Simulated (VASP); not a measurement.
# Bi (R-3m) in VASP: vibrations by perturbation theory with PBE

Aim: the vibrations by perturbation theory of Bi with PBE.

Everything below comes from runs of VASP 6.6.1. Logs are shortened: lines on timing, memory, paths and dates and some standing lists are left out, and cuts for length are marked.

## 1. The cell of the first run

It takes space group R-3m (No. 166, trigonal). Conventional cell: a = 4.582 Å, b = 4.582 Å, c = 12.164 Å, α = 90.00°, β = 90.00°, γ = 120.00°. Within 4.1 Å of Bi (site symmetry 3m) lie 6 Bi at 3.11 to 3.58 Å.

## 2. Vibrations by perturbation theory, PBE

The input, INCAR:

```
SYSTEM = Bi
  ALGO = Normal
  EDIFF = 1E-8
  ENCUT = 500
  GGA = PE
  GGA_COMPAT = .False.
  IBRION = 8
  ISIF = 2
  ISMEAR = -1
  LASPH = .True.
  LCHARG = .True.
  LREAL = .False.
  LWAVE = .False.
  NBANDS = 22
  NELM = 120
  NSW = 1
  PREC = Accurate
  SIGMA = 0.15
```

The input, KPOINTS:

```
k-points
0
Gamma
  12 12 12
  0 0 0
```

The input, POSCAR:

```
Bi
1.0
    2.2908411182      1.3226177363      4.0545670767
   -2.2908411182      1.3226177363      4.0545670767
    0.0000000000     -2.6452354726      4.0545670767
Bi
2
Direct
    0.2339139682      0.2339139682      0.2339139682
    0.7660860318      0.7660860318      0.7660860318
```

Potentials or basis: VASP PAW PBE potentials, release 64 (Bi_d).

Command:

```sh
> cat potpaw_PBE.64/Bi_d/POTCAR > POTCAR
> mpirun -np 1 vasp_std > vasp.out
```

OUTCAR:

```text
SYSTEM = Bi
   EDIFF = 1E-8
   ENCUT = 500
   GGA = PE
   IBRION = 8
   ISIF = 2
   ISMEAR = -1
   LASPH = .True.
   LREAL = .False.
   NELM = 120
   NSW = 1
   PREC = Accurate

 ion  position               nearest neighbor table
   1  0.234  0.234  0.234-   2 3.11   2 3.11   2 3.11   2 3.58   2 3.58   2 3.58
   2  0.766  0.766  0.766-   1 3.11   1 3.11   1 3.11   1 3.58   1 3.58   1 3.58

  LATTYP: Found a trigonal (rhomboedric) cell.
 ALAT       =     4.8411553254
 COS(alpha) =     0.5521610106

  Lattice vectors:

 A1 = (   2.2908411182,   1.3226177363,   4.0545670767)
 A2 = (  -2.2908411182,   1.3226177363,   4.0545670767)
 A3 = (   0.0000000000,  -2.6452354726,   4.0545670767)

Analysis of symmetry for initial positions (statically):
=====================================================================
 Subroutine PRICEL returns:
 Original cell was already a primitive cell.

 Routine SETGRP: Setting up the symmetry group for a
 trigonal (rhombohedral) supercell.

 Subroutine GETGRP returns: Found 12 space group operations
 (whereof 12 operations were pure point group operations)
 out of a pool of 12 trial point group operations.

The static configuration has the point symmetry D_3d.

Analysis of symmetry for dynamics (positions and initial velocities):
=====================================================================
 Subroutine PRICEL returns:
 Original cell was already a primitive cell.

 Routine SETGRP: Setting up the symmetry group for a
 trigonal (rhombohedral) supercell.

 Subroutine GETGRP returns: Found 12 space group operations
 (whereof 12 operations were pure point group operations)
 out of a pool of 12 trial point group operations.

The dynamic configuration has the point symmetry D_3d.

 Subroutine INISYM returns: Found 12 space group operations
 (whereof 12 operations are pure point group operations),
 and found     1 'primitive' translations

----------------------------------------------------------------------------------------

                                     Primitive cell

  volume of cell :      73.7098

  direct lattice vectors                    reciprocal lattice vectors
     2.290841118  1.322617736  4.054567077     0.218260444  0.126012726  0.082211819
    -2.290841118  1.322617736  4.054567077    -0.218260444  0.126012726  0.082211819
     0.000000000 -2.645235473  4.054567077     0.000000000 -0.252025452  0.082211819

  length of vectors
     4.841155325  4.841155325  4.841155325     0.265095477  0.265095477  0.265095477

  position of ions in fractional coordinates (direct lattice)
     0.233913968  0.233913968  0.233913968
     0.766086032  0.766086032  0.766086032

  ion indices of the primitive-cell ions
   primitive index   ion index
                 1           1
                 2           2

----------------------------------------------------------------------------------------

 KPOINTS: k-points

Automatic generation of k-mesh.
 Grid dimensions read from file:
 generate k-points for:   12   12   12

 Generating k-lattice:

  Cartesian coordinates                     Fractional coordinates (reciprocal lattice)
     0.018188370  0.010501061  0.006850985     0.083333333  0.000000000  0.000000000
    -0.018188370  0.010501061  0.006850985     0.000000000  0.083333333  0.000000000
     0.000000000 -0.021002121  0.006850985     0.000000000  0.000000000  0.083333333

  Length of vectors
     0.022091290  0.022091290  0.022091290

  Shift w.r.t. Gamma in fractional coordinates (k-lattice)
     0.000000000  0.000000000  0.000000000

 Subroutine IBZKPT returns following result:
 ===========================================

 Found    189 irreducible k-points:

 Following reciprocal coordinates:
            Coordinates               Weight
  0.000000  0.000000  0.000000      1.000000
  0.083333  0.000000 -0.000000      6.000000
  0.166667  0.000000  0.000000      6.000000
  0.250000  0.000000 -0.000000      6.000000
  0.333333  0.000000  0.000000      6.000000
  0.416667  0.000000 -0.000000      6.000000
[... 16 lines left out ...]
  0.500000  0.166667 -0.000000     12.000000
 -0.416667  0.166667  0.000000     12.000000
 [... further k-points ...]
   k-points           NKPTS =    189   k-points in BZ     NKDIM =    189   number of bands    NBANDS=     22
   number of dos      NEDOS =    301   number of ions     NIONS =      2
   total plane-waves  NPLWV =  46656
   dimension x,y,z NGX =    36 NGY =   36 NGZ =   36
   dimension x,y,z NGXF=    72 NGYF=   72 NGZF=   72
   ions per type =               2
   NGX,Y,Z   is equivalent  to a cutoff of  12.36, 12.36, 12.36 a.u.
   NGXF,Y,Z  is equivalent  to a cutoff of  24.72, 24.72, 24.72 a.u.
 SYSTEM =  Bi
   PREC   = accura    normal or accurate (medium, high low for compatibility)
   ISTART =      0    job   : 0-new  1-cont  2-samecut
   ICHARG =      2    charge: 1-file 2-atom 10-const
   ISPIN  =      1    spin polarized calculation?
   LNONCOLLINEAR =      F non collinear calculations
   LSORBIT =      F    spin-orbit coupling
   LASPH  =      T    aspherical Exc in radial PAW
   ENCUT  =  500.0 eV  36.75 Ry    6.06 a.u.   8.83  8.83  8.83*2*pi/ulx,y,z
   NELM   =    120;   NELMIN=  2; NELMDL= -5     # of ELM steps
   EDIFF  = 0.1E-07   stopping-criterion for ELM
   LREAL  =      F    real-space projection
   EDIFFG = 0.1E-06   stopping-criterion for IOM
   NSW    =      1    number of steps for IOM
   IBRION =      8    ionic relax: 0-MD 1-quasi-New 2-CG
   NFREE  =      0    steps in history (QN), initial steepest desc. (CG)
   ISIF   =      2    stress and relaxation
   ISYM   =      2    0-nonsym 1-usesym 2-fastsym
   POTIM  = 0.5000    time-step for ionic-motion
   TEBEG  =    0.0;   TEEND  =   0.0 temperature during run
   PSTRESS=    0.0 pullay stress
   NELECT =      30.0000    total number of electrons
   NUPDOWN=      -1.0000    fix difference up-down
   EMIN   =  10.00;   EMAX   =-10.00  energy-range for DOS
   EFERMI =   0.00;   METHOD = LEGACY
   ISMEAR =    -1;   SIGMA  =   0.15  broadening in eV -4-tet -1-fermi 0-gaus
   EFERMI_NEDOS =   21; number of points for ismear=-14 and -15
   IALGO  =     38    algorithm
   IMIX   =      4    mixing-type and parameters
     AMIX     =   0.40;   BMIX     =  1.00
     AMIX_MAG =   1.60;   BMIX_MAG =  1.00
  volume/ion in A,a.u.               =      36.85       248.71
  Fermi-wavevector in a.u.,A,eV,Ry     =   1.213222  2.292657 20.026515  1.471907
  Thomas-Fermi vector in A             =   2.348681
   LORBIT       =      0    0 simple, 1 ext, 2 COOP (PROOUT), +10 PAW based schemes
   GGA     = PE    functional components
   LHFCALC =     F    Hartree Fock is set to
   AEXX    =    0.0000 exact exchange contribution
   IVDW    =     0    specifies the selected vdW correction
   LEPSILON=     F    determine dielectric tensor
   LRPA    =     F    only Hartree local field effects (RPA)
 non-spin polarized calculation
  energy-cutoff  :      500.00
  volume of cell :       73.71
 maximum number of plane-waves:      1899
   NGX = 17   NGY = 17   NGZ = 17

--------------------------------------- Ionic step        1  -------------------------------------------

 number of electron      29.9999993 magnetization

 Free energy of the ion-electron system (eV)
  ---------------------------------------------------
  ext. energy  EPLUGINS =         0.00000000
  ---------------------------------------------------
  free energy    TOTEN  =        -7.78745173 eV

  energy without entropy =       -7.74951568  energy(sigma->0) =       -7.76848370

 E-fermi :   5.8943     XC(G=0):  -9.3164

 val. band max:        5.8606502675   @ k =   0.4167   0.0000  -0.0000
 cond. band min:       6.0539847907   @ k =   0.5000   0.0833   0.0833
 fundamental gap:      0.1933345233
 Fermi energy:         5.8943026301

 k-point     1 :       0.0000    0.0000    0.0000
  band No.  band energies     occupation
      1     -17.0374      2.00000
      2     -17.0374      2.00000
      3     -16.9048      2.00000
      4     -16.9048      2.00000
      5     -16.8929      2.00000
      6     -16.7457      2.00000
[... 589 lines left out ...]
     21      13.7984      0.00000
     22      15.5437      0.00000

 [... further k-points ...]

------------------------ aborting loop because EDIFF is reached ----------------------------------------

  FORCE on cell =-STRESS in cart. coord.  units (eV):
  Direction    XX          YY          ZZ          XY          YZ          ZX
  --------------------------------------------------------------------------------------
  -------------------------------------------------------------------------------------
  Total       -0.0200976     -0.0200976     -0.0202185      0.0000000      0.0000000      0.0000000
  in kB       -0.4368484     -0.4368484     -0.4394760      0.0000000      0.0000000      0.0000000
  external PRESSURE =      -0.4377242 kB  Pullay stress =       0.0000000 kB

 VOLUME and BASIS-vectors are now :
 -----------------------------------------------------------------------------
  energy-cutoff  :      500.00
  volume of cell :       73.71
      direct lattice vectors                 reciprocal lattice vectors
     2.290841118  1.322617736  4.054567077     0.218260444  0.126012726  0.082211819
    -2.290841118  1.322617736  4.054567077    -0.218260444  0.126012726  0.082211819
     0.000000000 -2.645235473  4.054567077     0.000000000 -0.252025452  0.082211819

 POSITION                                       TOTAL-FORCE (eV/Angst)
 -----------------------------------------------------------------------------------
      0.00000      0.00000      2.84526         0.000000     -0.000000      0.006928
      0.00000      0.00000      9.31844         0.000000      0.000000     -0.006928
 -----------------------------------------------------------------------------------
    total drift:                                0.000000     -0.000000      0.000000

  FREE ENERGIE OF THE ION-ELECTRON SYSTEM (eV)
  ---------------------------------------------------
  free  energy   TOTEN  =        -7.7874517316 eV

  energy  without entropy=       -7.7495156755  energy(sigma->0) =       -7.76848370

[... ionic steps 2 to 3 ...]

--------------------------------------- Ionic step        4  -------------------------------------------

------------------------ aborting loop because EDIFF is reached ----------------------------------------

[... ionic steps 5 to 5 ...]

--------------------------------------- Ionic step        6  -------------------------------------------

 Free energy of the ion-electron system (eV)
  ---------------------------------------------------
  ---------------------------------------------------
  free energy    TOTEN  =        -0.33893583 eV

  energy without entropy =       -0.33890615

------------------------ aborting loop because EDIFF is reached ----------------------------------------

 INTERNAL STRAIN TENSOR  FOR ION    1  DIRECTION 3   (eV/Angst):
 -----------------------------------------------------------------------------
    -3.61382  0.00000  0.00000
     0.00000 -3.61382  0.00000
     0.00000  0.00000 -5.96324

 INTERNAL STRAIN TENSOR FOR ION    2 for displacements in x,y,z  (eV/Angst):
          X           Y           Z          XY          YZ          ZX
  --------------------------------------------------------------------------------
  x     0.00000     0.00000    -0.00000    -2.63222     0.00000     5.29375
  y    -2.63222     2.63222     0.00000    -0.00000     5.33257     0.00000
  z     3.61382     3.61382     5.96324     0.00000     0.00000     0.00000

 SECOND DERIVATIVES (NOT SYMMETRIZED)
 ------------------------------------
               1X          1Y          1Z          2X          2Y          2Z
  1X    -1.968498    0.000000   -0.000000    1.968498    0.000000    0.000000
  1Y    -0.000000   -1.968498    0.000000    0.000000    1.968498    0.000000
  1Z     0.000000    0.000000   -3.583124    0.000000    0.000000    3.583124
  2X     1.968498    0.000000    0.000000   -1.968498    0.000000   -0.000000
  2Y     0.000000    1.968498    0.000000   -0.000000   -1.968498    0.000000
  2Z     0.000000    0.000000    3.583124    0.000000    0.000000   -3.583124

 Eigenvectors and eigenvalues of the dynamical matrix
 ----------------------------------------------------

   1 f  =    2.894971 THz    18.189642 2PiTHz   96.565851 cm-1    11.972634 meV
             X         Y         Z           dx          dy          dz
      0.000000  0.000000  2.845260    -0.000000    0.000000   -0.707107
      0.000000  0.000000  9.318442     0.000000    0.000000    0.707107
[... 16 lines left out ...]
   5 f  =    0.000000 THz     0.000000 2PiTHz    0.000000 cm-1     0.000000 meV
             X         Y         Z           dx          dy          dz
      0.000000  0.000000  2.845260     0.000000    0.000000    0.707107
      0.000000  0.000000  9.318442    -0.000000    0.000000    0.707107

   6 f/i=    0.000000 THz     0.000000 2PiTHz    0.000001 cm-1     0.000000 meV
             X         Y         Z           dx          dy          dz
      0.000000  0.000000  2.845260    -0.700619    0.095568   -0.000000
      0.000000  0.000000  9.318442    -0.700619    0.095568    0.000000

--------------------------------------------------------------------------------------------------------

 ELASTIC MODULI CONTR FROM IONIC RELAXATION (kBar)
 Direction    XX          YY          ZZ          XY          YZ          ZX
 --------------------------------------------------------------------------------
 XX        -155.7297     -2.7183   -130.7291     -0.0000    154.9919      0.0000
 YY          -2.7183   -155.7297   -130.7291      0.0000   -154.9919     -0.0000
 ZZ        -130.7291   -130.7291   -215.7189      0.0000     -0.0000     -0.0000
 XY          -0.0000      0.0000      0.0000    -76.5057      0.0000    153.8634
 YZ         154.9919   -154.9919     -0.0000      0.0000   -313.9962     -0.0000
 ZX           0.0000     -0.0000     -0.0000    153.8634     -0.0000   -309.4404
 --------------------------------------------------------------------------------
```

Run time: 79 min. Hardware: 1 thread of Oxide Virtual Turin-like, shared host; peak memory 2.1 GiB.

Results:

| Quantity | Value |
| --- | --- |
| Highest phonon frequency at Γ | 97 cm⁻¹ |

Phonon frequencies in cm⁻¹ (negative: imaginary):
```tsv
q point	frequencies
(0.000, 0.000, 0.000)	0 0 0 72 72 97
```

Caveat: spin-orbit coupling is left out, which moves the levels of the heavy elements.
